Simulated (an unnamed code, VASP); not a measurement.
## Two plane-wave programs on Ge

File INCAR:

```
PREC = Accurate
ENCUT = 600
EDIFF = 1E-6
ISMEAR = 0
SIGMA = 0.1
LREAL = F
LASPH = T
NELM = 100
ALGO = Normal
ISIF = 3
LWAVE = F
LCHARG = F
GGA = PE
IVDW = 12
IBRION = 2
NSW = 80
EDIFFG = -0.01
```

File KPOINTS:

```
regular mesh
0
Gamma
  12 12 16
```

POSCAR

```
Ge
1.0
    4.3660125464      0.0000000000      0.0000000000
   -2.1830062732      3.7810777784      0.0000000000
    0.0000000000      0.0000000000      2.7634932147
Ge
2
Direct
    0.3333333333      0.6666666667      0.0000000000
    0.6666666667      0.3333333333      0.0000000000
```

Input for the unnamed code:

```yaml
crystal:
  lattice:
    - [4.3660125464, 0.0, 0.0]
    - [-2.1830062732, 3.7810777784, 0.0]
    - [0.0, 0.0, 2.7634932147]
  atoms:
    - { symbol: Ge, position: [0.3333333333, 0.6666666667, 0.0] }
    - { symbol: Ge, position: [0.6666666667, 0.3333333333, 0.0] }
basis:
  ecutwfc: 420
kpoints:
  mp_grid: { grid: [12, 12, 16] }
hamiltonian:
  xc: pbe
  dispersion: d3bj
scf:
  occupations: { method: gaussian, width: 0.1 }
output:
  forces: true
  stress: true
  eigenvalues: true
relax:
  adjacent_minimum: "off"
  f_tol: 0.01
  max_steps: 60
  cell: { stress_tol: 0.1 }
```

Alike in both runs: task relaxation of cell and atoms; functional PBE; dispersion D3(BJ); k mesh 12 × 12 × 16; occupations gaussian, width 0.1 eV; no spin polarisation.

```csv
,VASP,unnamed code
version,VASP 6.6.1,unnamed code
potentials or method,"VASP PAW PBE potentials, release 64 (Ge_d)","scalar-relativistic, plane waves, PAW"
plane-wave cutoff (eV),600,420
valence electrons in the cell,28,28
```

```csv
,VASP,unnamed code,unnamed code less VASP
"gap on the k mesh at the Fermi level, each at its own relaxed structure (eV)",none,none,-
relaxed volume (Å³/atom),22.81,22.78,-0.033
relaxed length of the cell vector where the two differ most in proportion (Å),2.749,2.746,-0.0024
```

A gap of «none» marks a metal or a gap that the smearing closes.

Cost of the runs:

|  | unnamed code | VASP |
| --- | --- | --- |
| wall time | 28 s | not given |
| run on | 1 thread | 1 core |
| processor | Arm Neoverse V2 | Intel Xeon 8259CL |
| launch command | `dft run input.yaml --threads 1 --pin off --max-ram 2560MiB --backend cpu --events-out ev --progress --plain --runs-dir out` | `mpirun -np 1 vasp_std > vasp.out` |

Each run was timed once on a shared host, so it is rough. The unnamed code's time covers its whole relaxation, of 4 steps. The unnamed code was a development build. These times show the scale of the cost.
